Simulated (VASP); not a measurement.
# InAs in VASP: notebook

InAs is run at these levels: PBE+D3(BJ); tasks: single point.

All numbers are computed with VASP 6.6.1; they aren't measurements. Logs are shortened: lines on timing, memory, paths and dates and some standing lists are left out, and cuts for length are marked.

## (1) The cell of the first run

The cell holds a slab with vacuum, 2 atoms: a = 4.342 Å, b = 4.342 Å, c = 28.000 Å, α = 90.00°, β = 90.00°, γ = 120.00°.

## (2) Single point, PBE+D3(BJ)

Contents of INCAR:

```
SYSTEM = InAs
ALGO     = Normal         ! electronic algorithm
DIPOL    = 0.5 0.5 0.500
EDIFF    = 1E-6           ! SCF threshold, eV
ENCUT    = 400            ! plane-wave cutoff, eV
GGA      = PE             ! functional
GGA_COMPAT= .False.      
IDIPOL   = 3            
ISIF     = 2              ! what is computed and relaxed
ISMEAR   = 0              ! smearing method
IVDW     = 12             ! dispersion correction
LASPH    = .True.         ! aspherical terms in the spheres
LCHARG   = .False.        ! write CHGCAR
LDIPOL   = .True.       
LREAL    = .False.        ! projectors in reciprocal space
LWAVE    = .False.        ! write WAVECAR
NBANDS   = 16             ! bands
NELM     = 120            ! most SCF steps
NELMDL   = -8           
PREC     = Accurate       ! precision mode
SIGMA    = 0.01           ! smearing width, eV
```

Contents of KPOINTS:

```
k-points
0
Gamma
  9 9 1
  0 0 0
```

Contents of POSCAR:

```
InAs
1.0
    4.3420000000      0.0000000000      0.0000000000
   -2.1710000000      3.7602823032      0.0000000000
    0.0000000000      0.0000000000     28.0000000000
In As
1 1
Direct
    0.3333333333      0.6666666667      0.5076785714
    0.6666666667      0.3333333333      0.4923214286
```

Potentials or basis: VASP PAW PBE potentials, release 64 (In_d, As).

The run is started by

```
> cat potpaw_PBE.64/In_d/POTCAR potpaw_PBE.64/As/POTCAR > POTCAR
> mpirun -np 1 vasp_std > vasp.out
```

OUTCAR:

```text
SYSTEM = InAs
   EDIFF = 1E-6
   ENCUT = 400
   GGA = PE
   ISIF = 2
   ISMEAR = 0
   IVDW = 12
   LASPH = .True.
   LREAL = .False.
   NELM = 120
   NELMDL = -8
   PREC = Accurate
 IVDW          = 12

 ion  position               nearest neighbor table
   1  0.333  0.667  0.508-   2 2.54   2 2.54   2 2.54
   2  0.667  0.333  0.492-   1 2.54   1 2.54   1 2.54

  LATTYP: Found a hexagonal cell.
 ALAT       =     4.3420000000
 C/A-ratio  =     6.4486411792

  Lattice vectors:

 A1 = (   4.3420000000,   0.0000000000,   0.0000000000)
 A2 = (  -2.1710000000,   3.7602823032,   0.0000000000)
 A3 = (   0.0000000000,   0.0000000000,  28.0000000000)

Analysis of symmetry for initial positions (statically):
=====================================================================
 Subroutine PRICEL returns:
 Original cell was already a primitive cell.

 Routine SETGRP: Setting up the symmetry group for a
 hexagonal supercell.

 Subroutine GETGRP returns: Found  6 space group operations
 (whereof  6 operations were pure point group operations)
 out of a pool of 24 trial point group operations.

The static configuration has the point symmetry C_3v.

Analysis of symmetry for dynamics (positions and initial velocities):
=====================================================================
 Subroutine PRICEL returns:
 Original cell was already a primitive cell.

 Routine SETGRP: Setting up the symmetry group for a
 hexagonal supercell.

 Subroutine GETGRP returns: Found  6 space group operations
 (whereof  6 operations were pure point group operations)
 out of a pool of 24 trial point group operations.

The dynamic configuration has the point symmetry C_3v.

 Subroutine INISYM returns: Found  6 space group operations
 (whereof  6 operations are pure point group operations),
 and found     1 'primitive' translations

----------------------------------------------------------------------------------------

                                     Primitive cell

  volume of cell :     457.1601

  direct lattice vectors                    reciprocal lattice vectors
     4.342000000  0.000000000  0.000000000     0.230308614  0.132968740  0.000000000
    -2.171000000  3.760282303  0.000000000     0.000000000  0.265937480  0.000000000
     0.000000000  0.000000000 28.000000000     0.000000000  0.000000000  0.035714286

  length of vectors
     4.342000000  4.342000000 28.000000000     0.265937480  0.265937480  0.035714286

  position of ions in fractional coordinates (direct lattice)
     0.333333333  0.666666667  0.507678571
     0.666666667  0.333333333  0.492321429

  ion indices of the primitive-cell ions
   primitive index   ion index
                 1           1
                 2           2

----------------------------------------------------------------------------------------

 KPOINTS: k-points

Automatic generation of k-mesh.
 Grid dimensions read from file:
 generate k-points for:    9    9    1

 Generating k-lattice:

  Cartesian coordinates                     Fractional coordinates (reciprocal lattice)
     0.025589846  0.014774304  0.000000000     0.111111111  0.000000000  0.000000000
     0.000000000  0.029548609  0.000000000     0.000000000  0.111111111  0.000000000
     0.000000000  0.000000000  0.035714286     0.000000000  0.000000000  1.000000000

  Length of vectors
     0.029548609  0.029548609  0.035714286

  Shift w.r.t. Gamma in fractional coordinates (k-lattice)
     0.000000000  0.000000000  0.000000000

 Subroutine IBZKPT returns following result:
 ===========================================

 Found     12 irreducible k-points:

 Following reciprocal coordinates:
            Coordinates               Weight
  0.000000  0.000000  0.000000      1.000000
  0.111111  0.000000  0.000000      6.000000
  0.222222 -0.000000  0.000000      6.000000
  0.333333  0.000000  0.000000      6.000000
  0.444444 -0.000000  0.000000      6.000000
  0.111111  0.111111  0.000000      6.000000
  0.222222  0.111111  0.000000     12.000000
  0.333333  0.111111  0.000000     12.000000
  0.444444  0.111111  0.000000      6.000000
  0.222222  0.222222  0.000000      6.000000
  0.333333  0.222222  0.000000     12.000000
  0.333333  0.333333  0.000000      2.000000
   k-points           NKPTS =     12   k-points in BZ     NKDIM =     12   number of bands    NBANDS=     16
   number of dos      NEDOS =    301   number of ions     NIONS =      2
   total plane-waves  NPLWV = 150528
   dimension x,y,z NGX =    28 NGY =   28 NGZ =  192
   dimension x,y,z NGXF=    56 NGYF=   56 NGZF=  384
   ions per type =               1   1
   NGX,Y,Z   is equivalent  to a cutoff of  10.72, 10.72, 11.40 a.u.
   NGXF,Y,Z  is equivalent  to a cutoff of  21.44, 21.44, 22.80 a.u.
 SYSTEM =  InAs
   PREC   = accura    normal or accurate (medium, high low for compatibility)
   ISTART =      0    job   : 0-new  1-cont  2-samecut
   ICHARG =      2    charge: 1-file 2-atom 10-const
   ISPIN  =      1    spin polarized calculation?
   LNONCOLLINEAR =      F non collinear calculations
   LSORBIT =      F    spin-orbit coupling
   LASPH  =      T    aspherical Exc in radial PAW
   ENCUT  =  400.0 eV  29.40 Ry    5.42 a.u.   7.08  7.08 45.66*2*pi/ulx,y,z
   NELM   =    120;   NELMIN=  2; NELMDL= -8     # of ELM steps
   EDIFF  = 0.1E-05   stopping-criterion for ELM
   LREAL  =      F    real-space projection
   EDIFFG = 0.1E-04   stopping-criterion for IOM
   NSW    =      0    number of steps for IOM
   IBRION =     -1    ionic relax: 0-MD 1-quasi-New 2-CG
   NFREE  =      0    steps in history (QN), initial steepest desc. (CG)
   ISIF   =      2    stress and relaxation
   ISYM   =      2    0-nonsym 1-usesym 2-fastsym
   POTIM  = 0.5000    time-step for ionic-motion
   TEBEG  =    0.0;   TEEND  =   0.0 temperature during run
   PSTRESS=    0.0 pullay stress
   NELECT =      18.0000    total number of electrons
   NUPDOWN=      -1.0000    fix difference up-down
   EMIN   =  10.00;   EMAX   =-10.00  energy-range for DOS
   EFERMI =   0.00;   METHOD = LEGACY
   ISMEAR =     0;   SIGMA  =   0.01  broadening in eV -4-tet -1-fermi 0-gaus
   EFERMI_NEDOS =   21; number of points for ismear=-14 and -15
   IALGO  =     38    algorithm
   IMIX   =      4    mixing-type and parameters
     AMIX     =   0.40;   BMIX     =  1.00
     AMIX_MAG =   1.60;   BMIX_MAG =  1.00
  volume/ion in A,a.u.               =     228.58      1542.53
  Fermi-wavevector in a.u.,A,eV,Ry     =   0.556941  1.052467  4.220307  0.310184
  Thomas-Fermi vector in A             =   1.591324
   LORBIT       =      0    0 simple, 1 ext, 2 COOP (PROOUT), +10 PAW based schemes
   GGA     = PE    functional components
   LHFCALC =     F    Hartree Fock is set to
   AEXX    =    0.0000 exact exchange contribution
   IVDW    =    12    specifies the selected vdW correction
   LEPSILON=     F    determine dielectric tensor
   LRPA    =     F    only Hartree local field effects (RPA)
 non-spin polarized calculation
 Gauss-broadening in eV      SIGMA  =   0.01
  energy-cutoff  :      400.00
  volume of cell :      457.16
 maximum number of plane-waves:      8361
   NGX = 15   NGY = 15   NGZ = 91

 dipolmoment           0.000000      0.000000      0.000003 electrons x Angstroem

 number of electron      17.9999992 magnetization

 dipolmoment           0.000000      0.000000     -0.056894 electrons x Angstroem

 Free energy of the ion-electron system (eV)
  ---------------------------------------------------
  ext. energy  EPLUGINS =         0.00000000
  ---------------------------------------------------
  free energy    TOTEN  =        -6.86175507 eV

  energy without entropy =       -6.86175507  energy(sigma->0) =       -6.86175507

 E-fermi :  -3.8478     XC(G=0):  -1.5598

 val. band max:       -3.9031925368   @ k =   0.3333   0.3333   0.0000
 cond. band min:      -3.6096679275   @ k =   0.0000   0.0000   0.0000
 fundamental gap:      0.2935246093
 Fermi energy:        -3.8477985326

 k-point     1 :       0.0000    0.0000    0.0000
  band No.  band energies     occupation
      1     -18.2841      2.00000
      2     -18.1506      2.00000
      3     -18.1506      2.00000
      4     -18.0617      2.00000
      5     -18.0617      2.00000
      6     -14.5472      2.00000
[... 8 lines left out ...]
     15       1.0334      0.00000
     16       1.4267      0.00000

 k-point     2 :       0.1111    0.0000    0.0000
  band No.  band energies     occupation
      1     -18.2811      2.00000
      2     -18.1527      2.00000
      3     -18.1444      2.00000
      4     -18.0638      2.00000
      5     -18.0606      2.00000
      6     -14.4547      2.00000
[... 8 lines left out ...]
     15       1.2790      0.00000
     16       1.4704      0.00000

 k-point     3 :       0.2222   -0.0000    0.0000
  band No.  band energies     occupation
      1     -18.2774      2.00000
      2     -18.1545      2.00000
      3     -18.1299      2.00000
      4     -18.0690      2.00000
      5     -18.0565      2.00000
      6     -14.1925      2.00000
[... 8 lines left out ...]
     15       1.7215      0.00000
     16       2.2393      0.00000

 k-point     4 :       0.3333    0.0000    0.0000
  band No.  band energies     occupation
      1     -18.2800      2.00000
      2     -18.1507      2.00000
      3     -18.1165      2.00000
      4     -18.0745      2.00000
      5     -18.0485      2.00000
      6     -13.8244      2.00000
[... 8 lines left out ...]
     15       2.6886      0.00000
     16       2.8418      0.00000
[... 96 lines left out ...]
 k-point    10 :       0.2222    0.2222    0.0000
  band No.  band energies     occupation
      1     -18.2718      2.00000
      2     -18.1559      2.00000
      3     -18.1134      2.00000
      4     -18.0746      2.00000
      5     -18.0479      2.00000
      6     -13.6345      2.00000
[... 8 lines left out ...]
     15       2.5438      0.00000
     16       2.8261      0.00000

 k-point    11 :       0.3333    0.2222    0.0000
  band No.  band energies     occupation
      1     -18.2694      2.00000
      2     -18.1539      2.00000
      3     -18.1115      2.00000
      4     -18.0756      2.00000
      5     -18.0455      2.00000
      6     -13.3767      2.00000
[... 8 lines left out ...]
     15       3.3871      0.00000
     16       3.5285      0.00000

 k-point    12 :       0.3333    0.3333    0.0000
  band No.  band energies     occupation
      1     -18.2642      2.00000
      2     -18.1557      2.00000
      3     -18.1118      2.00000
      4     -18.0749      2.00000
      5     -18.0469      2.00000
      6     -13.2795      2.00000
[... 8 lines left out ...]
     15       3.4173      0.00000
     16       3.6365      0.00000

------------------------ aborting loop because EDIFF is reached ----------------------------------------

 vacuum level on the upper side and lower side of the slab       (xc-potential included)        -0.315         0.303

 Edisp (eV)   -0.26682

 E8    (eV) :    -0.1315

  FORCE on cell =-STRESS in cart. coord.  units (eV):
  Direction    XX          YY          ZZ          XY          YZ          ZX
  --------------------------------------------------------------------------------------
  -------------------------------------------------------------------------------------
  Total       0.64156     0.64156     0.14054     0.00000     0.00000     0.00000
  in kB       2.24844     2.24844     0.49255     0.00000     0.00000     0.00000
  external pressure =        1.66 kB  Pullay stress =        0.00 kB

 VOLUME and BASIS-vectors are now :
 -----------------------------------------------------------------------------
  energy-cutoff  :      400.00
  volume of cell :      457.16
      direct lattice vectors                 reciprocal lattice vectors
     4.342000000  0.000000000  0.000000000     0.230308614  0.132968740  0.000000000
    -2.171000000  3.760282303  0.000000000     0.000000000  0.265937480  0.000000000
     0.000000000  0.000000000 28.000000000     0.000000000  0.000000000  0.035714286

 POSITION                                       TOTAL-FORCE (eV/Angst)
 -----------------------------------------------------------------------------------
     -0.00000      2.50685     14.21500        -0.000000     -0.000000      0.375256
      2.17100      1.25343     13.78500         0.000000      0.000000     -0.375256
 -----------------------------------------------------------------------------------
    total drift:                               -0.000001      0.000001     -0.000167

  FREE ENERGIE OF THE ION-ELECTRON SYSTEM (eV)
  ---------------------------------------------------
  free  energy   TOTEN  =        -7.1285718438 eV

  energy  without entropy=       -7.1285718438  energy(sigma->0) =       -7.12857184

 vacuum level on the upper side and lower side of the slab         0.790         1.421
```

It took 66 s on 1 thread of Intel Xeon 6975P-C (Granite Rapids), shared host; peak memory 0.41 GiB.

Results:

- Free energy: -7.1286 eV
- Largest force: 0.375 eV/Å
- Band gap on the k mesh: 0.29 eV (least direct gap 0.63 eV)
- Dispersion energy per atom: -0.133 eV

Forces in eV/Å, atoms in the order of the input:
```
In   0.000  0.000  0.375
As   0.000  0.000 -0.375
```

Levels at points of the mesh, in eV from the valence-band top:
```tsv
k point	band 7	band 8	band 9	band 10	band 11	band 12
(0.00, 0.00, 0.00)	-2.01	-0.34	-0.34	0.29	3.60	4.77
```

Caveat: spin-orbit coupling is left out, which moves the levels of the heavy elements.

## (3) Single point, PBE+D3(BJ)

Contents of INCAR:

```
PREC     = Accurate       # precision mode
ENCUT    = 400            # plane-wave cutoff, eV
EDIFF    = 1E-6           # SCF threshold, eV
ISMEAR   = 0              # smearing method
SIGMA    = 0.01           # smearing width, eV
LREAL    = False          # projectors in reciprocal space
LASPH    = True           # aspherical terms in the spheres
NELM     = 120            # most SCF steps
ALGO     = Normal         # electronic algorithm
ISIF     = 2              # what is computed and relaxed
LWAVE    = False          # write WAVECAR
LCHARG   = True           # write CHGCAR
LDIPOL   = True         
IDIPOL   = 3            
DIPOL    = 0.5 0.5 0.500
GGA      = PE             # functional
IVDW     = 12             # dispersion correction
LELF     = True           # ELF
LVHAR    = True         
LVACPOTAV= True         
NBANDS   = 16             # bands
GGA_COMPAT= False        
NELMDL   = -8
```

Contents of KPOINTS:

```
regular mesh
0
Gamma
  9 9 1
```

Contents of POSCAR:

```
InAs
1.0
    4.3420000000      0.0000000000      0.0000000000
   -2.1710000000      3.7602823032      0.0000000000
    0.0000000000      0.0000000000     28.0000000000
In As
1 1
Direct
    0.3333333333      0.6666666667      0.5128035714
    0.6666666667      0.3333333333      0.4871964286
```

Potentials or basis: VASP PAW PBE potentials, release 64 (In_d, As).

The run is started by

```
> cat potpaw_PBE.64/In_d/POTCAR potpaw_PBE.64/As/POTCAR > POTCAR
> mpirun -np 1 vasp_std > vasp.out
```

It took 63 s on 1 thread of Intel Xeon 6975P-C (Granite Rapids), shared host; peak memory 0.42 GiB.

The run converged. Its results:

```
Free energy                : -7.1782 eV
Largest force              : 0.131 eV/Å
Band gap on the k mesh     : 0.87 eV
Dispersion energy per atom : -0.133 eV
```

Forces on the atoms (eV/Å):
```
In   0.000  0.000 -0.131
As   0.000  0.000  0.131
```

Levels at points of the mesh, in eV from the valence-band top:
| k point | band 6 | band 7 | band 8 | band 9 | band 10 | band 11 | band 12 | band 13 |
| --- | --- | --- | --- | --- | --- | --- | --- | --- |
| (0.00, 0.00, 0.00) | -10.39 | -2.41 | 0.00 | 0.00 | 0.87 | 3.03 | 4.51 | 4.92 |

Caveat: spin-orbit coupling is left out, which moves the levels of the heavy elements.

[end of part 1 of 2]
